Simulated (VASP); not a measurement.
# Al (P6_3/mmc) in VASP: further runs, part 2 of 2

VASP 6.6.1. The steps go on from the part before.

### Step 3. Single point, PBEsol

This run uses another cell than the first one, of 17.04 Å³/atom.

Input file INCAR:

```
SYSTEM = Al
PREC = Accurate
ENCUT = 520
EDIFF = 1E-7
ISMEAR = 0
SIGMA = 0.15
LREAL = .FALSE.
LASPH = .TRUE.
NELM = 80
ALGO = Fast
ISIF = 2
LWAVE = .FALSE.
LCHARG = .FALSE.
GGA = PS
NBANDS = 10
```

Input file KPOINTS:

```
regular mesh
0
G
  18 18 10
  0 0 0
```

Input file POSCAR:

```
Al
1.0
    2.8896000000      0.0000000000      0.0000000000
   -1.4448000000      2.5024670068      0.0000000000
    0.0000000000      0.0000000000      4.7125000000
Al
2
Direct
    0.6666666667      0.3333333333      0.7500000000
    0.3333333333      0.6666666667      0.2500000000
```

Potentials or basis: VASP PAW PBE potentials, release 64 (Al).

Started as:

```sh
$ cat potpaw_PBE.64/Al/POTCAR > POTCAR
$ mpirun -np 1 vasp_std > vasp.out
```

OUTCAR:

```text
SYSTEM = Al
   PREC = Accurate
   ENCUT = 520
   EDIFF = 1E-7
   ISMEAR = 0
   LREAL = .FALSE.
   LASPH = .TRUE.
   NELM = 80
   ISIF = 2
   GGA = PS

 ion  position               nearest neighbor table
   1  0.667  0.333  0.750-   2 2.89   2 2.89   2 2.89   2 2.89   2 2.89   2 2.89
   2  0.333  0.667  0.250-   1 2.89   1 2.89   1 2.89   1 2.89   1 2.89   1 2.89

  LATTYP: Found a hexagonal cell.
 ALAT       =     2.8896000000
 C/A-ratio  =     1.6308485604

  Lattice vectors:

[... 504 lines left out ...]

  FORCE on cell =-STRESS in cart. coord.  units (eV):
  Direction    XX          YY          ZZ          XY          YZ          ZX
  --------------------------------------------------------------------------------------
  -------------------------------------------------------------------------------------
  Total       -0.6542781     -0.6542781     -0.6380574      0.0000000      0.0000000     -0.0000000
  in kB      -30.7620677    -30.7620677    -29.9994199      0.0000000      0.0000000     -0.0000000
  external PRESSURE =     -30.5078517 kB  Pullay stress =       0.0000000 kB

 VOLUME and BASIS-vectors are now :
 -----------------------------------------------------------------------------
  energy-cutoff  :      520.00
  volume of cell :       34.08
      direct lattice vectors                 reciprocal lattice vectors
     2.889600000  0.000000000  0.000000000     0.346068660  0.199802834  0.000000000
    -1.444800000  2.502467007  0.000000000     0.000000000  0.399605668  0.000000000
     0.000000000  0.000000000  4.712500000     0.000000000  0.000000000  0.212201592

 POSITION                                       TOTAL-FORCE (eV/Angst)
 -----------------------------------------------------------------------------------
      1.44480      0.83416      3.53438         0.000000      0.000000      0.000000
     -0.00000      1.66831      1.17813        -0.000000     -0.000000      0.000000
 -----------------------------------------------------------------------------------
    total drift:                                0.000000     -0.000000     -0.000000

  FREE ENERGIE OF THE ION-ELECTRON SYSTEM (eV)
  ---------------------------------------------------
  free  energy   TOTEN  =        -8.1054585603 eV

  energy  without entropy=       -8.0941458612  energy(sigma->0) =       -8.09980221
```

It took 79 s on 1 thread of Intel Xeon 8259CL, shared host; peak memory 0.19 GiB.

What came out:

```yaml
Free_energy: -8.1055 eV
Pressure: -3.1 GPa
Band_gap_on_the_k_mesh: zero (bands 3 and 4 overlap by 7.26 eV)
```

Levels at points of the mesh, in eV from the Fermi level:
```
           k point  band 1  band 2  band 3  band 4  band 5  band 6  band 7  band 8
(0.00, 0.00, 0.00)  -10.91   -4.45   -4.32   10.27   10.27   10.77   10.77   11.94
(0.50, 0.00, 0.00)   -5.24   -5.01    0.61    1.09    1.54    1.69    5.43    7.09
(0.00, 0.00, 0.50)   -9.25   -9.25    3.40    3.40   11.56   11.56   11.56   11.56
(0.50, 0.00, 0.50)   -3.82   -3.82   -3.18   -3.18    6.86    6.86    7.51    7.51
```

Caveat: the cell stands under tension; the PAW data sets were made with another functional, which shifts forces and pressure a little.

### Step 4. Single point, PBEsol

This run uses another cell than the first one, of 16.96 Å³/atom.

Input file INCAR:

```
PREC = Accurate ; ENCUT = 520
EDIFF = 1E-7 ; ISMEAR = 0
SIGMA = 0.15 ; LREAL = F
LASPH = T ; NELM = 80
ALGO = Fast ; ISIF = 2
LWAVE = F ; LCHARG = F
GGA = PS ; NBANDS = 10
```

Input file KPOINTS:

```
regular mesh
0
Gamma
  18 18 10
```

Input file POSCAR:

```
Al
1.0
    2.9295000000      0.0000000000      0.0000000000
   -1.4647500000      2.5370214204      0.0000000000
    0.0000000000      0.0000000000      4.5641000000
Al
2
Direct
    0.6666666667      0.3333333333      0.7500000000
    0.3333333333      0.6666666667      0.2500000000
```

Started as:

```sh
$ cat potpaw_PBE.64/Al/POTCAR > POTCAR
$ mpirun -np 1 vasp_std > vasp.out
```

Wall time 75 s (1 thread of Intel Xeon 8259CL, shared host); peak memory 0.19 GiB.

It converged, with:

| Property | Result |
| --- | --- |
| Free energy | -8.0974 eV |
| Pressure | -2.6 GPa |
| Band gap on the k mesh | zero (bands 3 and 4 overlap by 8.04 eV) |

Stress tensor (GPa, compression positive):
```
-3.67  0.00  0.00
 0.00 -3.67  0.00
 0.00  0.00 -0.35
```

Levels at points of the mesh, in eV from the Fermi level:
| k point | band 1 | band 2 | band 3 | band 4 | band 5 | band 6 | band 7 | band 8 |
| --- | --- | --- | --- | --- | --- | --- | --- | --- |
| (0.00, 0.00, 0.00) | -10.93 | -4.21 | -3.75 | 9.59 | 9.59 | 10.23 | 10.23 | 12.31 |
| (0.50, 0.00, 0.00) | -5.45 | -5.14 | 0.66 | 1.54 | 1.63 | 2.03 | 4.93 | 6.71 |
| (0.00, 0.00, 0.50) | -9.16 | -9.16 | 4.28 | 4.28 | 11.00 | 11.00 | 11.00 | 11.00 |
| (0.50, 0.00, 0.50) | -3.90 | -3.90 | -3.25 | -3.25 | 6.45 | 6.45 | 7.49 | 7.49 |

Caveat: the PAW data sets were made with another functional, which shifts forces and pressure a little.

### Step 5. Single point, PBEsol

This run uses another cell than the first one, of 17.02 Å³/atom.

Input file INCAR:

```
SYSTEM = Al
  PREC = Accurate
  ENCUT = 520
  EDIFF = 1E-6
  ISMEAR = 0
  SIGMA = 0.15
  LREAL = .FALSE.
  LASPH = .TRUE.
  NELM = 60
  ALGO = Fast
  ISIF = 2
  LWAVE = .FALSE.
  LCHARG = .FALSE.
  GGA = PS
  NBANDS = 10
```

Input file KPOINTS:

```
Automatic mesh
0
G
  18 18 10
  0 0 0
```

Input file POSCAR:

```
Al
1.0
    3.0093000000      0.0000000000      0.0000000000
   -1.5046500000      2.6061302476      0.0000000000
    0.0000000000      0.0000000000      4.3414000000
Al
2
Direct
    0.6666666667      0.3333333333      0.7500000000
    0.3333333333      0.6666666667      0.2500000000
```

Started as:

```sh
$ cat potpaw_PBE.64/Al/POTCAR > POTCAR
$ mpirun -np 1 vasp_std > vasp.out
```

Run time: 60 s. Hardware: 1 thread of Intel Xeon 8259CL, shared host; peak memory 0.18 GiB.

The run converged. Its results:

```yaml
Free_energy: -8.0376 eV
Pressure: -1.7 GPa
Band_gap_on_the_k_mesh: zero (bands 3 and 4 overlap by 9.26 eV)
```

Stress tensor (GPa, compression positive):
```
-3.96  0.00  0.00
 0.00 -3.96  0.00
 0.00  0.00  2.88
```

Levels at points of the mesh, in eV from the Fermi level:
```tsv
k point	band 1	band 2	band 3	band 4	band 5	band 6	band 7	band 8
(0.00, 0.00, 0.00)	-10.91	-3.70	-2.77	8.37	8.37	9.28	9.28	11.99
(0.50, 0.00, 0.00)	-5.79	-5.34	0.81	1.87	2.31	2.57	4.05	6.05
(0.00, 0.00, 0.50)	-8.96	-8.96	5.82	5.82	9.98	9.98	9.98	9.98
(0.50, 0.00, 0.50)	-4.01	-4.01	-3.33	-3.33	5.75	5.75	7.24	7.24
```

Caveat: the stress differs along the axes, from -4 to 3 GPa; the PAW data sets were made with another functional, which shifts forces and pressure a little.

### Step 6. Single point, PBEsol

This run uses another cell than the first one, of 17.13 Å³/atom.

Input file INCAR:

```
PREC = Accurate
ENCUT = 520
EDIFF = 1E-7
ISMEAR = 0
SIGMA = 0.15
LREAL = F
LASPH = T
NELM = 100
ALGO = Normal
ISIF = 2
LWAVE = F
LCHARG = F
GGA = PS
NBANDS = 10
```

Input file KPOINTS:

```
regular mesh
0
Gamma
  18 18 10
```

Input file POSCAR:

```
Al
1.0
    2.8098000000      0.0000000000      0.0000000000
   -1.4049000000      2.4333581796      0.0000000000
    0.0000000000      0.0000000000      5.0094000000
Al
2
Direct
    0.6666666667      0.3333333333      0.7500000000
    0.3333333333      0.6666666667      0.2500000000
```

Potentials or basis: VASP PAW PBE potentials, release 64 (Al).

Started as:

```sh
$ cat potpaw_PBE.64/Al/POTCAR > POTCAR
$ mpirun -np 1 vasp_std > vasp.out
```

Wall time 67 s (1 thread of Intel Xeon 8259CL, shared host); peak memory 0.2 GiB.

It converged, with:

| Item | Value |
| --- | --- |
| Free energy | -8.0863 eV |
| Pressure | -2.8 GPa |
| Band gap on the k mesh | zero (bands 3 and 4 overlap by 6.36 eV) |

Stress tensor (GPa, compression positive):
```
-1.44  0.00  0.00
 0.00 -1.44  0.00
 0.00  0.00 -5.55
```

Levels at points of the mesh, in eV from the Fermi level:
```
           k point  band 1  band 2  band 3  band 4  band 5  band 6
(0.00, 0.00, 0.00)  -10.85   -5.33   -4.81   10.49   11.21   11.70
(0.50, 0.00, 0.00)   -4.78   -4.71    0.36    0.68    1.10    1.49
(0.00, 0.00, 0.50)   -9.39   -9.39    1.88    1.88   12.66   12.66
(0.50, 0.00, 0.50)   -3.65   -3.65   -2.96   -2.96    7.25    7.25
```

Caveat: the PAW data sets were made with another functional, which shifts forces and pressure a little.

### Step 7. Summary

```tsv
cell	gap on the mesh (eV)	pressure (GPa)
a = 2.850, b = 2.850, c = 4.787 Å, angles 90.0, 90.0, 120.0°, 2 atoms	none	-2.2
a = 2.890, b = 2.890, c = 4.713 Å, angles 90.0, 90.0, 120.0°, 2 atoms	none	-3.1
a = 2.929, b = 2.930, c = 4.564 Å, angles 90.0, 90.0, 120.0°, 2 atoms	none	-2.6
a = 3.009, b = 3.009, c = 4.341 Å, angles 90.0, 90.0, 120.0°, 2 atoms	none	-1.7
a = 2.810, b = 2.810, c = 5.009 Å, angles 90.0, 90.0, 120.0°, 2 atoms	none	-2.8
```

Alike in all rows: task single point; level PBEsol; potentials or basis VASP PAW PBE potentials, release 64 (Al); no spin polarisation; k mesh 18 × 18 × 10; cutoff (eV) 520; smearing gaussian 0.15 eV.

Caveats: the PAW data sets were made with another functional, which shifts forces and pressure a little; the cell stands under tension (at least some runs); the stress differs along the axes, from -4 to 3 GPa (at least some runs).

Absolute energies hang on the potentials; compare differences alone.
